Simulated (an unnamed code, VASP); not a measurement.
## Ga3Te2O: VASP beside the unnamed code

```xyz
6
Lattice="5.5662 0.0000 0.0000 0.0000 5.8285 0.0000 0.0000 0.0000 4.8238" Properties=species:S:1:pos:R:3 pbc="T T T"
Ga    0.0000    2.9143    3.6037
Ga    0.0000    2.9143    1.2202
Ga    2.7831    0.0000    0.0000
Te    0.0000    0.0000    0.0000
Te    2.7831    2.9143    0.0000
O     0.0000    0.0000    2.4119
```

Alike in both runs: functional PBE; k mesh 4 × 4 × 4; occupations gaussian, width 0.1 eV; no spin polarisation.

The unnamed code relaxed the structure, and its values are those at the end. VASP's run is a single point on that final structure, the one shown.

```csv
,VASP,unnamed code
version,VASP 6.6.1,unnamed code
potentials or method,"VASP PAW PBE potentials, release 64 (Ga_d, Te, O)","scalar-relativistic, plane waves, PAW"
plane-wave cutoff (eV),520,420
valence electrons in the cell,57,77
```

|  | VASP | unnamed code | unnamed code less VASP |
| --- | --- | --- | --- |
| gap on the k mesh at the Fermi level (eV) | none | none | - |
| pressure (GPa) | 0.0 | 0.0 | 0.00 |
| rms of the force components (eV/Å) | 0.012 | 0.010 | -0.0015 |

A gap of «none» marks a metal or a gap that the smearing closes. VASP's potentials hold 57 valence electrons a cell and the unnamed code's 77, so a difference there can come from the potentials and not from the codes.

Neither program's run includes spin-orbit coupling.

Cost of the runs:

- unnamed code: 9.2 min of wall time on 1 thread of an Intel Xeon at 2.5 GHz (Skylake/Cascade Lake), started by `dft run input.yaml --threads 1 --pin off --max-ram 2560MiB --backend cpu --events-out ev --progress --plain --runs-dir out`.

Each time is that of a single run on a host shared with other jobs, which can slow it. The unnamed code's time covers its whole relaxation, of 19 steps. The unnamed code was a development build.
